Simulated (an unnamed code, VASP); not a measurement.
Two plane-wave programs on KF

```
CELL_PARAMETERS angstrom
3.78278 0.00000 0.00000
-1.89139 3.27598 0.00000
0.00000 0.00000 12.85683
ATOMIC_POSITIONS crystal
K 0.33333 0.66667 0.25000
K 0.66667 0.33333 0.75000
K 0.00000 0.00000 0.00000
K 0.00000 0.00000 0.50000
F 0.33333 0.66667 0.62327
F 0.66667 0.33333 0.12327
F 0.33333 0.66667 0.87673
F 0.66667 0.33333 0.37673
```

Change from the starting cell: species swapped into the ScTe type (P6_3/mmc, No. 194).

Alike in both runs: functional PBE; k mesh 6 × 6 × 2; occupations gaussian, width 0.02 eV; no spin polarisation.

The unnamed code relaxed the structure, and its values are those at the end. VASP's run is a single point on that final structure, the one shown.

```csv
,VASP,unnamed code
version,VASP 6.6.1,unnamed code
potentials or method,"VASP PAW PBE potentials, release 64 (K_sv, F)","scalar-relativistic, plane waves, PAW"
plane-wave cutoff (eV),520,420
valence electrons in the cell,64,64
```

The unnamed code gave:

* gap on the k mesh at the Fermi level (eV): 5.74
* least direct gap on the mesh (eV): 5.74
* pressure (GPa): 0.0

Task: What did VASP give for the same quantities?

Result: gap on the k mesh at the Fermi level (eV): 5.72; least direct gap on the mesh (eV): 5.72; pressure (GPa): 0.0.

Time and hardware:

- unnamed code: 17 s of wall time on 1 thread of an Arm Neoverse V2, started by `dft run input.yaml --threads 1 --pin off --max-ram 2560MiB --backend cpu --events-out ev --progress --plain --runs-dir out`.

Each run was timed once on a host shared with other jobs, which can slow it. The unnamed code's time covers its whole relaxation, of 4 steps. The unnamed code was a development build.
